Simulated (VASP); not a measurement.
# CoO (Fm-3m) in VASP: further runs

CoO is run at these levels: PBE; tasks: single point.

All numbers are computed with VASP 6.6.1; they aren't measurements. Logs are shortened: lines on timing, memory, paths and dates and some standing lists are left out, and cuts for length are marked.

## (1) The cell of the first run

Symmetry: Fm-3m, No. 225, cubic system. Conventional cell: a = 4.249 Å, b = 4.249 Å, c = 4.249 Å, α = 90.00°, β = 90.00°, γ = 90.00°. Co (site symmetry m-3m) has 6 O at 2.12 Å within 2.8 Å. Within 2.8 Å of O (site symmetry m-3m) lie 6 Co at 2.12 Å.

## (2) Single point, PBE

Contents of INCAR:

```
PREC = Accurate
ENCUT = 520
EDIFF = 1E-6
ISMEAR = 0
SIGMA = 0.05
LREAL = F
LASPH = T
NELM = 100
ALGO = Normal
ISIF = 2
LWAVE = F
LCHARG = F
GGA = PE
NBANDS = 14
```

Contents of KPOINTS:

```
regular mesh
0
Gamma
  14 14 14
```

Contents of POSCAR:

```
CoO
1.0
    0.0000000000      2.1245315473      2.1245315473
    2.1245315473      0.0000000000      2.1245315473
    2.1245315473      2.1245315473      0.0000000000
Co O
1 1
Direct
    0.0000000000      0.0000000000      0.0000000000
    0.5000000000      0.5000000000      0.5000000000
```

Potentials or basis: VASP PAW PBE potentials, release 64 (Co, O).

Started as:

```
> cat potpaw_PBE.64/Co/POTCAR potpaw_PBE.64/O/POTCAR > POTCAR
> mpirun -np 1 vasp_std > vasp.out
```

OUTCAR:

```text
PREC = Accurate
   ENCUT = 520
   EDIFF = 1E-6
   ISMEAR = 0
   LREAL = F
   LASPH = T
   NELM = 100
   ISIF = 2
   GGA = PE

 ion  position               nearest neighbor table
   1  0.000  0.000  0.000-   2 2.12   2 2.12   2 2.12   2 2.12   2 2.12   2 2.12
   2  0.500  0.500  0.500-   1 2.12   1 2.12   1 2.12   1 2.12   1 2.12   1 2.12

  LATTYP: Found a face centered cubic cell.
 ALAT       =     4.2490630946

  Lattice vectors:

 A1 = (   0.0000000000,   2.1245315473,   2.1245315473)
 A2 = (   2.1245315473,   0.0000000000,   2.1245315473)
 A3 = (   2.1245315473,   2.1245315473,   0.0000000000)

Analysis of symmetry for initial positions (statically):
=====================================================================
 Subroutine PRICEL returns:
 Original cell was already a primitive cell.

 Routine SETGRP: Setting up the symmetry group for a
 face centered cubic supercell.

 Subroutine GETGRP returns: Found 48 space group operations
 (whereof 48 operations were pure point group operations)
 out of a pool of 48 trial point group operations.

The static configuration has the point symmetry O_h .

Analysis of symmetry for dynamics (positions and initial velocities):
=====================================================================
 Subroutine PRICEL returns:
 Original cell was already a primitive cell.

 Routine SETGRP: Setting up the symmetry group for a
 face centered cubic supercell.

 Subroutine GETGRP returns: Found 48 space group operations
 (whereof 48 operations were pure point group operations)
 out of a pool of 48 trial point group operations.

The dynamic configuration has the point symmetry O_h .

 Subroutine INISYM returns: Found 48 space group operations
 (whereof 48 operations are pure point group operations),
 and found     1 'primitive' translations

----------------------------------------------------------------------------------------

                                     Primitive cell

  volume of cell :      19.1787

  direct lattice vectors                    reciprocal lattice vectors
     0.000000000  2.124531547  2.124531547    -0.235345999  0.235345999  0.235345999
     2.124531547  0.000000000  2.124531547     0.235345999 -0.235345999  0.235345999
     2.124531547  2.124531547  0.000000000     0.235345999  0.235345999 -0.235345999

  length of vectors
     3.004541328  3.004541328  3.004541328     0.407631228  0.407631228  0.407631228

  position of ions in fractional coordinates (direct lattice)
     0.000000000  0.000000000  0.000000000
     0.500000000  0.500000000  0.500000000

  ion indices of the primitive-cell ions
   primitive index   ion index
                 1           1
                 2           2

----------------------------------------------------------------------------------------

 KPOINTS: regular mesh

Automatic generation of k-mesh.
 Grid dimensions read from file:
 generate k-points for:   14   14   14

 Generating k-lattice:

  Cartesian coordinates                     Fractional coordinates (reciprocal lattice)
    -0.016810429  0.016810429  0.016810429     0.071428571  0.000000000  0.000000000
     0.016810429 -0.016810429  0.016810429     0.000000000  0.071428571  0.000000000
     0.016810429  0.016810429 -0.016810429     0.000000000  0.000000000  0.071428571

  Length of vectors
     0.029116516  0.029116516  0.029116516

  Shift w.r.t. Gamma in fractional coordinates (k-lattice)
     0.000000000  0.000000000  0.000000000

 Subroutine IBZKPT returns following result:
 ===========================================

 Found    104 irreducible k-points:

 Following reciprocal coordinates:
            Coordinates               Weight
  0.000000  0.000000  0.000000      1.000000
  0.071429  0.000000  0.000000      8.000000
  0.142857  0.000000  0.000000      8.000000
  0.214286  0.000000  0.000000      8.000000
  0.285714  0.000000  0.000000      8.000000
  0.357143  0.000000  0.000000      8.000000
[... 16 lines left out ...]
  0.214286  0.142857  0.000000     24.000000
  0.285714  0.142857  0.000000     24.000000
 [... further k-points ...]
   k-points           NKPTS =    104   k-points in BZ     NKDIM =    104   number of bands    NBANDS=     14
   number of dos      NEDOS =    301   number of ions     NIONS =      2
   total plane-waves  NPLWV =  13824
   dimension x,y,z NGX =    24 NGY =   24 NGZ =   24
   dimension x,y,z NGXF=    48 NGYF=   48 NGZF=   48
   ions per type =               1   1
   NGX,Y,Z   is equivalent  to a cutoff of  13.28, 13.28, 13.28 a.u.
   NGXF,Y,Z  is equivalent  to a cutoff of  26.56, 26.56, 26.56 a.u.
 SYSTEM =  unknown system
   PREC   = accura    normal or accurate (medium, high low for compatibility)
   ISTART =      0    job   : 0-new  1-cont  2-samecut
   ICHARG =      2    charge: 1-file 2-atom 10-const
   ISPIN  =      1    spin polarized calculation?
   LNONCOLLINEAR =      F non collinear calculations
   LSORBIT =      F    spin-orbit coupling
   LASPH  =      T    aspherical Exc in radial PAW
   ENCUT  =  520.0 eV  38.22 Ry    6.18 a.u.   5.59  5.59  5.59*2*pi/ulx,y,z
   NELM   =    100;   NELMIN=  2; NELMDL= -5     # of ELM steps
   EDIFF  = 0.1E-05   stopping-criterion for ELM
   LREAL  =      F    real-space projection
   EDIFFG = 0.1E-04   stopping-criterion for IOM
   NSW    =      0    number of steps for IOM
   IBRION =     -1    ionic relax: 0-MD 1-quasi-New 2-CG
   NFREE  =      0    steps in history (QN), initial steepest desc. (CG)
   ISIF   =      2    stress and relaxation
   ISYM   =      2    0-nonsym 1-usesym 2-fastsym
   POTIM  = 0.5000    time-step for ionic-motion
   TEBEG  =    0.0;   TEEND  =   0.0 temperature during run
   PSTRESS=    0.0 pullay stress
   NELECT =      15.0000    total number of electrons
   NUPDOWN=      -1.0000    fix difference up-down
   EMIN   =  10.00;   EMAX   =-10.00  energy-range for DOS
   EFERMI =   0.00;   METHOD = LEGACY
   ISMEAR =     0;   SIGMA  =   0.05  broadening in eV -4-tet -1-fermi 0-gaus
   EFERMI_NEDOS =   21; number of points for ismear=-14 and -15
   IALGO  =     38    algorithm
   IMIX   =      4    mixing-type and parameters
     AMIX     =   0.40;   BMIX     =  1.00
     AMIX_MAG =   1.60;   BMIX_MAG =  1.00
  volume/ion in A,a.u.               =       9.59        64.71
  Fermi-wavevector in a.u.,A,eV,Ry     =   1.508338  2.850346 30.954399  2.275084
  Thomas-Fermi vector in A             =   2.618806
   LORBIT       =      0    0 simple, 1 ext, 2 COOP (PROOUT), +10 PAW based schemes
   GGA     = PE    functional components
   LHFCALC =     F    Hartree Fock is set to
   AEXX    =    0.0000 exact exchange contribution
   IVDW    =     0    specifies the selected vdW correction
   LEPSILON=     F    determine dielectric tensor
   LRPA    =     F    only Hartree local field effects (RPA)
 non-spin polarized calculation
 Gauss-broadening in eV      SIGMA  =   0.05
  energy-cutoff  :      520.00
  volume of cell :       19.18
 maximum number of plane-waves:       533
   NGX = 11   NGY = 11   NGZ = 11

 number of electron      15.0000006 magnetization

 Free energy of the ion-electron system (eV)
  ---------------------------------------------------
  ext. energy  EPLUGINS =         0.00000000
  ---------------------------------------------------
  free energy    TOTEN  =       -12.59662137 eV

  energy without entropy =      -12.59317497  energy(sigma->0) =      -12.59489817

 E-fermi :   7.8288     XC(G=0): -12.4619

 val. band max:        7.8191794148   @ k =   0.2143   0.2143   0.0000
 cond. band min:       7.8293353341   @ k =  -0.2857   0.2857   0.0000
 fundamental gap:      0.0101559193
 Fermi energy:         7.8288097305

 k-point     1 :       0.0000    0.0000    0.0000
  band No.  band energies     occupation
      1     -12.5602      2.00000
      2       4.4791      2.00000
      3       4.4791      2.00000
      4       4.4791      2.00000
      5       6.4446      2.00000
      6       6.4446      2.00000
      7       6.4447      2.00000
      8       6.8196      2.00000
      9       6.8196      2.00000
     10       9.1913      0.00000
     11      24.9147      0.00000
     12      26.5518      0.00000
     13      26.5518      0.00000
     14      26.5518      0.00000

 k-point     2 :       0.0714    0.0000    0.0000
  band No.  band energies     occupation
      1     -12.5089      2.00000
      2       4.0802      2.00000
      3       4.2881      2.00000
      4       4.2881      2.00000
      5       6.4994      2.00000
      6       6.4994      2.00000
      7       6.5345      2.00000
      8       7.0206      2.00000
      9       7.0206      2.00000
     10       9.5334      0.00000
     11      23.9144      0.00000
     12      26.3862      0.00000
     13      26.3862      0.00000
     14      27.0323      0.00000

 k-point     3 :       0.1429    0.0000    0.0000
  band No.  band energies     occupation
      1     -12.3617      2.00000
      2       3.2020      2.00000
      3       3.8700      2.00000
      4       3.8700      2.00000
      5       6.6238      2.00000
      6       6.6238      2.00000
      7       6.6947      2.00000
      8       7.4989      2.00000
      9       7.4990      2.00000
     10      10.3513      0.00000
     11      22.2638      0.00000
     12      25.7380      0.00000
     13      25.7380      0.00000
     14      27.4745      0.00000

 k-point     4 :       0.2143    0.0000    0.0000
  band No.  band energies     occupation
      1     -12.1392      2.00000
      2       2.2073      2.00000
      3       3.4148      2.00000
      4       3.4148      2.00000
      5       6.7945      2.00000
      6       6.7945      2.00000
      7       6.8802      2.00000
      8       8.0593      0.00000
      9       8.0594      0.00000
     10      11.3193      0.00000
     11      20.6329      0.00000
     12      24.6720      0.00000
     13      24.6720      0.00000
     14      27.7914      0.00000

 k-point     5 :       0.2857    0.0000    0.0000
  band No.  band energies     occupation
      1     -11.8769      2.00000
      2       1.2755      2.00000
      3       3.0123      2.00000
      4       3.0123      2.00000
      5       6.9867      2.00000
      6       6.9868      2.00000
      7       7.1023      2.00000
      8       8.5902      0.00000
      9       8.5903      0.00000
     10      12.2077      0.00000
     11      19.2338      0.00000
[... 276 lines left out ...]
 k-point    22 :       0.1429    0.1429    0.0000
  band No.  band energies     occupation
      1     -12.3043      2.00000
      2       2.7396      2.00000
      3       4.0378      2.00000
      4       4.0379      2.00000
      5       6.2366      2.00000
      6       6.8981      2.00000
      7       6.9734      2.00000
      8       6.9734      2.00000
      9       7.5776      2.00000
     10      10.9101      0.00000
     11      22.6667      0.00000
     12      25.0171      0.00000
     13      25.0171      0.00000
     14      25.1575      0.00000

 k-point    23 :       0.2143    0.1429    0.0000
  band No.  band energies     occupation
      1     -12.1490      2.00000
      2       2.1763      2.00000
      3       3.7054      2.00000
      4       3.7850      2.00000
      5       6.2302      2.00000
      6       6.9578      2.00000
      7       7.1373      2.00000
      8       7.2870      2.00000
      9       7.8679      0.26936
     10      11.7034      0.00000
     11      21.6805      0.00000
     12      23.4564      0.00000
     13      24.5184      0.00000
     14      25.4197      0.00000

 k-point    24 :       0.2857    0.1429    0.0000
  band No.  band energies     occupation
      1     -11.9370      2.00000
      2       1.5783      2.00000
      3       3.2010      2.00000
      4       3.4260      2.00000
      5       6.3573      2.00000
      6       7.1089      2.00000
      7       7.2878      2.00000
      8       7.7013      1.99969
      9       8.2988      0.00000
     10      12.5465      0.00000
     11      20.2589      0.00000
     12      22.2803      0.00000
     13      23.8983      0.00000
     14      26.1964      0.00000

 [... further k-points ...]

------------------------ aborting loop because EDIFF is reached ----------------------------------------

  FORCE on cell =-STRESS in cart. coord.  units (eV):
  Direction    XX          YY          ZZ          XY          YZ          ZX
  --------------------------------------------------------------------------------------
  -------------------------------------------------------------------------------------
  Total       -2.2570862     -2.2570862     -2.2570862      0.0000000     -0.0000000      0.0000000
  in kB     -188.5554850   -188.5554850   -188.5554850      0.0000000     -0.0000000      0.0000000
  external PRESSURE =    -188.5554850 kB  Pullay stress =       0.0000000 kB

 VOLUME and BASIS-vectors are now :
 -----------------------------------------------------------------------------
  energy-cutoff  :      520.00
  volume of cell :       19.18
      direct lattice vectors                 reciprocal lattice vectors
     0.000000000  2.124531547  2.124531547    -0.235345999  0.235345999  0.235345999
     2.124531547  0.000000000  2.124531547     0.235345999 -0.235345999  0.235345999
     2.124531547  2.124531547  0.000000000     0.235345999  0.235345999 -0.235345999

 POSITION                                       TOTAL-FORCE (eV/Angst)
 -----------------------------------------------------------------------------------
      0.00000      0.00000      0.00000         0.000000      0.000000      0.000000
      2.12453      2.12453      2.12453         0.000000      0.000000      0.000000
 -----------------------------------------------------------------------------------
    total drift:                                0.000000     -0.000000     -0.000000

  FREE ENERGIE OF THE ION-ELECTRON SYSTEM (eV)
  ---------------------------------------------------
  free  energy   TOTEN  =       -12.5966213747 eV

  energy  without entropy=      -12.5931749705  energy(sigma->0) =      -12.59489817
```

Wall time 12 s (1 thread of Intel Xeon 6975P-C (Granite Rapids), shared host); peak memory 0.15 GiB.

What came out:

- Free energy: -12.5966 eV
- Pressure: -18.9 GPa

Levels at points of the mesh, in eV from the Fermi level:
```csv
k point,band 4,band 5,band 6,band 7,band 8,band 9,band 10,band 11,band 12,band 13
"(0.00, 0.00, 0.00)",-3.35,-1.38,-1.38,-1.38,-1.01,-1.01,1.36,17.09,18.72,18.72
"(0.50, 0.00, 0.00)",-5.38,-0.49,-0.49,-0.21,1.58,1.58,5.39,9.70,14.00,14.00
"(0.50, 0.50, 0.00)",-4.50,-2.44,-0.58,-0.20,-0.20,-0.14,6.60,9.96,12.41,16.21
```

Caveat: an odd number of electrons without spin polarisation forces a metal; a magnetic or distorted state may lie lower; the run has no spin polarisation; semilocal functionals often make such compounds metallic where correlation or magnetic order opens a gap, which also shifts bond lengths. Spin polarisation is off, so any magnetic state and its effect on volume and gap are missing.

## (3) Single point, PBE, collinear spin, ferromagnetic start

Contents of INCAR:

```
SYSTEM = CoO
PREC = Accurate
ENCUT = 520
EDIFF = 1E-6
ISMEAR = 0
SIGMA = 0.05
LREAL = .FALSE.
LASPH = .TRUE.
NELM = 150
ALGO = Normal
ISIF = 2
LWAVE = .FALSE.
LCHARG = .FALSE.
ISPIN = 2
MAGMOM = 2.77 0
LORBIT = 11
LMAXMIX = 4
GGA = PE
NBANDS = 18
```

Contents of KPOINTS:

```
Automatic mesh
0
G
  14 14 14
  0 0 0
```

Contents of POSCAR:

```
CoO
1.0
    0.0000000000      2.1235103468      2.1235103468
    2.1235103468      0.0000000000      2.1235103468
    2.1235103468      2.1235103468      0.0000000000
Co O
1 1
Direct
    0.0000000000      0.0000000000      0.0000000000
    0.5000000000      0.5000000000      0.5000000000
```

Potentials or basis: VASP PAW PBE potentials, release 64 (Co, O).

Started as:

```
> cat potpaw_PBE.64/Co/POTCAR potpaw_PBE.64/O/POTCAR > POTCAR
> mpirun -np 1 vasp_std > vasp.out
```

It took 33 s on 1 thread of Intel Xeon 6975P-C (Granite Rapids), shared host; peak memory 0.19 GiB.

The run converged. Its results:

```yaml
Free_energy: -13.0488 eV
Pressure: -0.3 GPa
Net_moment: 2.92 μB per cell
Site_moments: Co +2.56; O +0.30 μB
Valence_electrons_inside_the_program's_atomic_spheres: Co 7.81; O 4.98
```

Levels at points of the mesh, in eV from the Fermi level:
Spin up:
```
           k point  band 7  band 8  band 9  band 10  band 11  band 12
(0.00, 0.00, 0.00)   -3.09   -3.09   -3.09     1.05    16.89    18.21
(0.50, 0.00, 0.00)   -1.81    0.12    0.12     5.09     9.43    13.50
(0.50, 0.50, 0.00)   -2.41   -2.08   -2.08     5.93     9.88    11.72
```
Spin down:
| k point | band 2 | band 3 | band 4 | band 5 | band 6 | band 7 | band 8 | band 9 | band 10 | band 11 |
| --- | --- | --- | --- | --- | --- | --- | --- | --- | --- | --- |
| (0.00, 0.00, 0.00) | -2.58 | -2.58 | -2.58 | -1.12 | -1.12 | -1.12 | 0.05 | 0.05 | 1.59 | 16.80 |
| (0.50, 0.00, 0.00) | -7.64 | -4.67 | -4.67 | -0.13 | -0.13 | 0.18 | 2.72 | 2.72 | 5.38 | 10.22 |
| (0.50, 0.50, 0.00) | -6.44 | -3.84 | -3.84 | -2.26 | 0.12 | 0.12 | 0.53 | 1.00 | 6.78 | 10.35 |

Caveat: a cell with one magnetic atom can't hold antiferromagnetic order, which such compounds often take; semilocal functionals often make such compounds metallic where correlation or magnetic order opens a gap, which also shifts bond lengths. With open d or f shells a metallic result of PBE can be an artefact of self-interaction; +U or a hybrid may open a gap.

## (4) Single point, PBE, collinear spin, ferromagnetic start

Contents of INCAR:

```
SYSTEM = CoO
PREC = Accurate
ENCUT = 520
EDIFF = 1E-7
ISMEAR = 0
SIGMA = 0.05
LREAL = .False.
LASPH = .True.
NELM = 150
ALGO = Normal
ISIF = 2
LWAVE = .False.
LCHARG = .False.
ISPIN = 2
MAGMOM = 2.76 0
LORBIT = 11
LMAXMIX = 4
GGA = PE
NBANDS = 18
```

Contents of KPOINTS:

```
Automatic mesh
0
Gamma
  14 14 14
  0 0 0
```

Contents of POSCAR:

```
CoO
1.0
    0.0000000000      2.1245315473      2.1245315473
    2.1245315473      0.0000000000      2.1245315473
    2.1245315473      2.1245315473      0.0000000000
Co O
1 1
Direct
    0.0000000000      0.0000000000      0.0000000000
    0.5000000000      0.5000000000      0.5000000000
```

Started as:

```
> cat potpaw_PBE.64/Co/POTCAR potpaw_PBE.64/O/POTCAR > POTCAR
> mpirun -np 1 vasp_std > vasp.out
```

It took 33 s on 1 thread of Intel Xeon 6975P-C (Granite Rapids), shared host; peak memory 0.19 GiB.

Results (log left out):

| Quantity | Value |
| --- | --- |
| Free energy | -13.0487 eV |
| Pressure | -0.6 GPa |
| Net moment | 2.92 μB per cell |
| Site moments | Co +2.57; O +0.30 μB |
| Valence electrons inside the program's atomic spheres | Co 7.80; O 4.98 |

Levels at points of the mesh, in eV from the Fermi level:
Spin up:
```
           k point  band 6  band 7  band 8  band 9  band 10  band 11  band 12  band 13
(0.00, 0.00, 0.00)   -3.14   -3.09   -3.09   -3.09     1.04    16.89    18.19    18.19
(0.50, 0.00, 0.00)   -2.37   -1.81    0.12    0.12     5.09     9.41    13.49    13.49
(0.50, 0.50, 0.00)   -2.93   -2.42   -2.08   -2.08     5.92     9.87    11.71    15.84
```
Spin down:
| k point | band 3 | band 4 | band 5 | band 6 | band 7 | band 8 | band 9 | band 10 |
| --- | --- | --- | --- | --- | --- | --- | --- | --- |
| (0.00, 0.00, 0.00) | -2.57 | -2.57 | -1.12 | -1.12 | -1.12 | 0.05 | 0.05 | 1.58 |
| (0.50, 0.00, 0.00) | -4.66 | -4.66 | -0.13 | -0.13 | 0.18 | 2.72 | 2.72 | 5.37 |
| (0.50, 0.50, 0.00) | -3.83 | -3.83 | -2.25 | 0.12 | 0.12 | 0.53 | 1.00 | 6.77 |

Caveat: a cell with one magnetic atom can't hold antiferromagnetic order, which such compounds often take; semilocal functionals often make such compounds metallic where correlation or magnetic order opens a gap, which also shifts bond lengths. With open d or f shells a metallic result of PBE can be an artefact of self-interaction; +U or a hybrid may open a gap.

(Continued in part 2 of 2.)
